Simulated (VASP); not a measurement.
Set up this calculation in VASP 6.6.1, as the native input.

```yaml
Task: single point
Functional: PBEsol
Potentials_or_basis: VASP PAW PBE potentials, release 64 (Ti_sv, C)
Cutoff: 600 eV
k_mesh: 9 × 9 × 9, shifted
Occupations: methfessel-paxton, width 0.02 eV
Spin: no spin polarisation
Dipole_correction: no
Further_INCAR_settings: ALGO = Normal; EDIFF = 1e-06; NBANDS = 15; ISYM = 0
```

The structure of TiC lies in POSCAR:

```
TiC
1.0
    3.0537110000      0.0000000000      0.0000000000
    1.5268555000      2.6445913018      0.0000000000
    1.5268555000      0.8815304339      2.4933445906
Ti C
1 1
Direct
    0.0000000000      0.0000000000      0.0000000000
    0.5000000000      0.5000000000      0.5000000000
```

The input as run:

INCAR

```
SYSTEM = TiC
PREC = Accurate ; ENCUT = 600
EDIFF = 1E-6 ; ISMEAR = 1
SIGMA = 0.02 ; LREAL = .False.
LASPH = .True. ; NELM = 120
ALGO = Normal ; ISIF = 2
LWAVE = .False. ; LCHARG = .False.
GGA = PS ; ISYM = 0
NBANDS = 15 ; GGA_COMPAT = .False.
```

KPOINTS

```
Automatic mesh
0
Gamma
  9 9 9
  0.5 0.5 0.5
```

Potentials or basis: VASP PAW PBE potentials, release 64 (Ti_sv, C).

Launch:

```console
$ cat potpaw_PBE.64/Ti_sv/POTCAR potpaw_PBE.64/C/POTCAR > POTCAR
$ mpirun -np 1 vasp_std > vasp.out
```

It gave:

```yaml
Pressure: -4.4 GPa
Band_gap_on_the_k_mesh: zero (bands 8 and 9 overlap by 0.65 eV)
```

Caveat: the cell stands under tension; the PAW data sets were made with another functional, which shifts forces and pressure a little.

Run time: 7.3 min on 1 thread of Intel Xeon 8481C, on a shared host, peak memory 0.61 GiB.
